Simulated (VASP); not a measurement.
# BN: single point with PBE

The system is BN, a slab with vacuum.

```
B N
1.0
    10.04000    0.00000    0.00000
    -5.02000    8.69490    0.00000
     0.00000    0.00000   11.00000
B N
16 16
Direct
  0.99899 0.01145 0.07504
  0.00365 0.25188 0.09274
  0.00135 0.48978 0.09566
  0.00549 0.74753 0.08749
  0.24956 0.98446 0.07023
  0.24599 0.24872 0.06288
  0.25477 0.49506 0.06465
  0.23990 0.73800 0.09735
  0.50528 0.00603 0.09276
  0.50603 0.24498 0.09161
  0.50037 0.48780 0.08952
  0.49178 0.74743 0.09815
  0.74589 0.00440 0.10595
  0.74401 0.26151 0.11417
  0.75496 0.51345 0.10010
  0.75882 0.76195 0.10479
  0.16284 0.07958 0.05190
  0.16413 0.33666 0.05855
  0.16952 0.58044 0.09972
  0.16500 0.83432 0.08889
  0.41911 0.08398 0.07780
  0.41383 0.32787 0.07704
  0.41601 0.57308 0.09645
  0.41585 0.83610 0.11166
  0.66950 0.09322 0.10217
  0.67494 0.34250 0.08445
  0.67207 0.59214 0.10940
  0.65928 0.83394 0.11252
  0.90946 0.08370 0.09836
  0.91058 0.32644 0.12641
  0.92069 0.57948 0.08530
  0.91856 0.83418 0.08279
```

| Item | Value |
| --- | --- |
| Program | VASP 6.6.1 |
| Task | single point |
| Functional | PBE |
| Potentials or basis | VASP PAW PBE potentials, release 64 (B, N) |
| Cutoff | 520 eV |
| k mesh | 1 × 1 × 1 |
| Occupations | fermi-dirac, width 0.05 eV |
| Spin | no spin polarisation |
| Dipole correction | no |
| Further INCAR settings | LREAL = Auto; ALGO = Normal; EDIFF = 1e-06; NBANDS = 86; NELMDL = -8 |

* Largest force: 7.399 eV/Å
* Band gap on the k mesh: 4.78 eV

Forces on the atoms (eV/Å):
```
B    1.676 -3.595  0.092
B   -2.965 -0.634  0.709
B   -1.481  0.760  1.379
B   -3.496 -0.251 -0.642
B   -2.141  7.073 -0.378
B    1.193 -0.949 -0.574
B   -1.082  2.709  3.462
B    1.709  4.335  0.583
B   -0.219 -1.718  0.808
B   -2.656  2.097 -2.242
B   -0.642  3.763  1.088
B    1.818 -0.579  1.729
B   -0.442 -1.040  0.320
B    5.092 -2.841 -0.815
B    1.497 -1.598 -1.123
B   -2.212 -1.639 -0.218
N    0.576  0.755  0.997
N    0.719 -2.890 -0.087
N    0.282 -2.678 -1.958
N    2.585 -4.482  0.343
N    0.030 -1.684  0.362
N    1.481 -1.180  0.470
N   -0.671  1.351 -2.002
N   -1.162 -1.239 -1.740
N   -1.097 -0.618  0.398
N   -4.029  0.794  1.396
N   -0.507 -1.462 -0.413
N    1.552  1.124 -0.915
N    2.369  1.403 -0.689
N    1.871  2.312 -1.557
N   -0.115  1.086  0.740
N    0.470  1.513  0.477
```

Levels at points of the mesh, in eV from the valence-band top:
| k point | band 61 | band 62 | band 63 | band 64 | band 65 | band 66 | band 67 | band 68 |
| --- | --- | --- | --- | --- | --- | --- | --- | --- |
| (0.00, 0.00, 0.00) | -0.34 | -0.22 | -0.17 | 0.00 | 4.78 | 5.10 | 5.28 | 5.36 |

Run time: 2.4 min on 1 thread of Intel(R) Xeon(R) 6975P-C (Granite Rapids), with other jobs on the host, peak memory 0.93 GiB.

Caveat: the k points lie up to 0.72 Å⁻¹ apart; the atoms stand as in a frame of molecular dynamics.
